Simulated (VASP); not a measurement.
# LaO (w_v.pa) in VASP: single point with PBE

Aim: the single point of LaO (w_v.pa) with PBE.

Everything below comes from runs of VASP 6.6.1. Logs are shortened: lines on timing, memory, paths and dates and some standing lists are left out, and cuts for length are marked.

**1. The cell of the first run**

The cell holds a slab with vacuum, 4 atoms: a = 3.952 Å, b = 3.952 Å, c = 27.310 Å, α = 90.00°, β = 90.00°, γ = 120.00°.

**2. Single point, PBE**

INCAR

```
PREC = Accurate ; ENCUT = 520
EDIFF = 1E-6 ; ISMEAR = 0
SIGMA = 0.05 ; LREAL = False
LASPH = True ; NELM = 200
ALGO = Normal ; ISIF = 2
LWAVE = False ; LCHARG = False
LDIPOL = True ; IDIPOL = 3
DIPOL = 0.5 0.5 0.429 ; GGA = PE
NBANDS = 25 ; GGA_COMPAT = False
LMAXMIX = 6 ; NELMDL = -8
```

KPOINTS

```
regular mesh
0
Gamma
  12 12 1
```

POSCAR

```
LaO
1.0
    3.9524619559      0.0000000000      0.0000000000
   -1.9762309780      3.4229324613      0.0000000000
    0.0000000000      0.0000000000     27.3104678586
O La
2 2
Direct
    0.3333333333      0.6666666667      0.3701078519
    0.0000000000      0.0000000000      0.4486577557
    0.6666666667      0.3333333333      0.3925169863
    0.3333333333      0.6666666667      0.5059646535
```

Potentials or basis: VASP PAW PBE potentials, release 64 (O, La).

Started as:

```console
$ cat potpaw_PBE.64/O/POTCAR potpaw_PBE.64/La/POTCAR > POTCAR
$ mpirun -np 1 vasp_std > vasp.out
```

OUTCAR:

```text
PREC = Accurate
   ENCUT = 520
   EDIFF = 1E-6
   ISMEAR = 0
   LREAL = False
   LASPH = True
   NELM = 200
   ISIF = 2
   GGA = PE
   NELMDL = -8

 ion  position               nearest neighbor table
   1  0.333  0.667  0.370-   3 2.36   3 2.36   3 2.36
   2  0.000  0.000  0.449-   3 2.75   3 2.75   3 2.75   4 2.77   4 2.77   4 2.77
   3  0.667  0.333  0.393-   1 2.36   1 2.36   1 2.36   2 2.75   2 2.75   2 2.75
   4  0.333  0.667  0.506-   2 2.77   2 2.77   2 2.77

  LATTYP: Found a hexagonal cell.
 ALAT       =     3.9524619559
 C/A-ratio  =     6.9097357959

  Lattice vectors:

 A1 = (   3.9524619559,   0.0000000000,   0.0000000000)
 A2 = (  -1.9762309780,   3.4229324613,   0.0000000000)
 A3 = (   0.0000000000,   0.0000000000,  27.3104678586)

Analysis of symmetry for initial positions (statically):
=====================================================================
 Subroutine PRICEL returns:
 Original cell was already a primitive cell.

 Routine SETGRP: Setting up the symmetry group for a
 hexagonal supercell.

 Subroutine GETGRP returns: Found  6 space group operations
 (whereof  6 operations were pure point group operations)
 out of a pool of 24 trial point group operations.

The static configuration has the point symmetry C_3v.

Analysis of symmetry for dynamics (positions and initial velocities):
=====================================================================
 Subroutine PRICEL returns:
 Original cell was already a primitive cell.

 Routine SETGRP: Setting up the symmetry group for a
 hexagonal supercell.

 Subroutine GETGRP returns: Found  6 space group operations
 (whereof  6 operations were pure point group operations)
 out of a pool of 24 trial point group operations.

The dynamic configuration has the point symmetry C_3v.

 Subroutine INISYM returns: Found  6 space group operations
 (whereof  6 operations are pure point group operations),
 and found     1 'primitive' translations

----------------------------------------------------------------------------------------

                                     Primitive cell

  volume of cell :     369.4836

  direct lattice vectors                    reciprocal lattice vectors
     3.952461956  0.000000000  0.000000000     0.253006863  0.146073580  0.000000000
    -1.976230978  3.422932461  0.000000000     0.000000000  0.292147161  0.000000000
     0.000000000  0.000000000 27.310467859     0.000000000  0.000000000  0.036615997

  length of vectors
     3.952461956  3.952461956 27.310467859     0.292147161  0.292147161  0.036615997
[... 87 lines left out ...]
   POTIM  = 0.5000    time-step for ionic-motion
   TEBEG  =    0.0;   TEEND  =   0.0 temperature during run
   PSTRESS=    0.0 pullay stress
   NELECT =      34.0000    total number of electrons
   NUPDOWN=      -1.0000    fix difference up-down
   EMIN   =  10.00;   EMAX   =-10.00  energy-range for DOS
   EFERMI =   0.00;   METHOD = LEGACY
   ISMEAR =     0;   SIGMA  =   0.05  broadening in eV -4-tet -1-fermi 0-gaus
   EFERMI_NEDOS =   21; number of points for ismear=-14 and -15
   IALGO  =     38    algorithm
   IMIX   =      4    mixing-type and parameters
     AMIX     =   0.40;   BMIX     =  1.00
     AMIX_MAG =   1.60;   BMIX_MAG =  1.00
  volume/ion in A,a.u.               =      92.37       623.35
  Fermi-wavevector in a.u.,A,eV,Ry     =   0.739099  1.396695  7.432423  0.546268
  Thomas-Fermi vector in A             =   1.833181
   LORBIT       =      0    0 simple, 1 ext, 2 COOP (PROOUT), +10 PAW based schemes
   GGA     = PE    functional components
   LHFCALC =     F    Hartree Fock is set to
   AEXX    =    0.0000 exact exchange contribution
   IVDW    =     0    specifies the selected vdW correction
   LEPSILON=     F    determine dielectric tensor
   LRPA    =     F    only Hartree local field effects (RPA)
 non-spin polarized calculation
 Gauss-broadening in eV      SIGMA  =   0.05
  energy-cutoff  :      520.00
  volume of cell :      369.48
 maximum number of plane-waves:     10031
 NGX is ok and might be reduce to    30
   NGX = 15   NGY = 15   NGZ =101

 dipolmoment           0.000000      0.000000     -0.007104 electrons x Angstroem

 number of electron      33.9999992 magnetization

 dipolmoment           0.000000      0.000000      0.018288 electrons x Angstroem

 Free energy of the ion-electron system (eV)
  ---------------------------------------------------
  ext. energy  EPLUGINS =         0.00000000
  ---------------------------------------------------
  free energy    TOTEN  =       -29.24797119 eV

  energy without entropy =      -29.23945473  energy(sigma->0) =      -29.24371296

 E-fermi :  -0.4254     XC(G=0):  -2.8812

 val. band max:       -0.4378748555   @ k =   0.2500   0.0833   0.0000
 cond. band min:      -0.4131083905   @ k =   0.1667   0.1667   0.0000
 fundamental gap:      0.0247664650
 Fermi energy:        -0.4253564905

 k-point     1 :       0.0000    0.0000    0.0000
  band No.  band energies     occupation
      1     -34.0361      2.00000
      2     -32.9993      2.00000
      3     -19.1807      2.00000
      4     -18.5072      2.00000
      5     -17.3303      2.00000
      6     -17.3150      2.00000
[... 521 lines left out ...]
     24       0.9970      0.00000
     25       1.0253      0.00000

------------------------ aborting loop because EDIFF is reached ----------------------------------------

 vacuum level on the upper side and lower side of the slab       (xc-potential included)         0.010        -0.270

  FORCE on cell =-STRESS in cart. coord.  units (eV):
  Direction    XX          YY          ZZ          XY          YZ          ZX
  --------------------------------------------------------------------------------------
  -------------------------------------------------------------------------------------
  Total       -5.7385782     -5.7385782     -1.3068160      0.0000000      0.0000000     -0.0000000
  in kB      -24.8839730    -24.8839730     -5.6666951      0.0000000      0.0000000     -0.0000000
  external PRESSURE =     -18.4782137 kB  Pullay stress =       0.0000000 kB

 VOLUME and BASIS-vectors are now :
 -----------------------------------------------------------------------------
  energy-cutoff  :      520.00
  volume of cell :      369.48
      direct lattice vectors                 reciprocal lattice vectors
     3.952461956  0.000000000  0.000000000     0.253006863  0.146073580  0.000000000
    -1.976230978  3.422932461  0.000000000     0.000000000  0.292147161  0.000000000
     0.000000000  0.000000000 27.310467859     0.000000000  0.000000000  0.036615997

 POSITION                                       TOTAL-FORCE (eV/Angst)
 -----------------------------------------------------------------------------------
     -0.00000      2.28195     10.10782        -0.000000      0.000000     -0.013803
      0.00000      0.00000     12.25305        -0.000000      0.000000      0.414593
      1.97623      1.14098     10.71982         0.000000     -0.000000      0.212403
     -0.00000      2.28195     13.81813        -0.000000      0.000000     -0.613193
 -----------------------------------------------------------------------------------
    total drift:                                0.000000     -0.000000     -0.001217

  FREE ENERGIE OF THE ION-ELECTRON SYSTEM (eV)
  ---------------------------------------------------
  free  energy   TOTEN  =       -29.2479711933 eV

  energy  without entropy=      -29.2394547258  energy(sigma->0) =      -29.24371296

 vacuum level on the upper side and lower side of the slab         2.596         2.330
```

OSZICAR:

```text
N       E                     dE             d eps       ncg     rms          rms(c)
DAV:   1     0.516348562222E+03    0.51635E+03   -0.11693E+04   950   0.121E+03
DAV:   2     0.155783544309E+03   -0.36057E+03   -0.33517E+03  1564   0.262E+02
DAV:   3    -0.136797417368E+02   -0.16946E+03   -0.16563E+03  1407   0.230E+02
DAV:   4    -0.338542791022E+02   -0.20175E+02   -0.19869E+02  1796   0.790E+01
[... 21 lines left out ...]
DAV:  26    -0.292479621531E+02   -0.10955E-04   -0.12189E-06   996   0.767E-03    0.825E-04
DAV:  27    -0.292479667976E+02   -0.46445E-05   -0.29978E-07   924   0.631E-03    0.578E-04
DAV:  28    -0.292479698547E+02   -0.30571E-05   -0.32450E-07   844   0.539E-03    0.285E-04
DAV:  29    -0.292479709987E+02   -0.11440E-05   -0.19725E-07   836   0.542E-03    0.412E-04
DAV:  30    -0.292479711933E+02   -0.19458E-06   -0.10724E-07   796   0.414E-03
   1 F= -.29247971E+02 E0= -.29243713E+02  d E =-.851647E-02
```

It took 12 min on 1 thread of AMD EPYC 7R43 (Zen 3), shared host; peak memory 0.51 GiB.

What came out:

```
Free energy            : -29.2480 eV
Largest force          : 0.613 eV/Å
Band gap on the k mesh : zero (band 17 reaches -0.17 eV, above the bottom of band 18 at -0.44 eV)
```

Forces in eV/Å, atoms in the order of the input:
```
O    0.000  0.000 -0.014
O    0.000  0.000  0.415
La   0.000  0.000  0.212
La   0.000  0.000 -0.613
```

Caveat: spin-orbit coupling is left out, which moves the levels of the heavy elements.
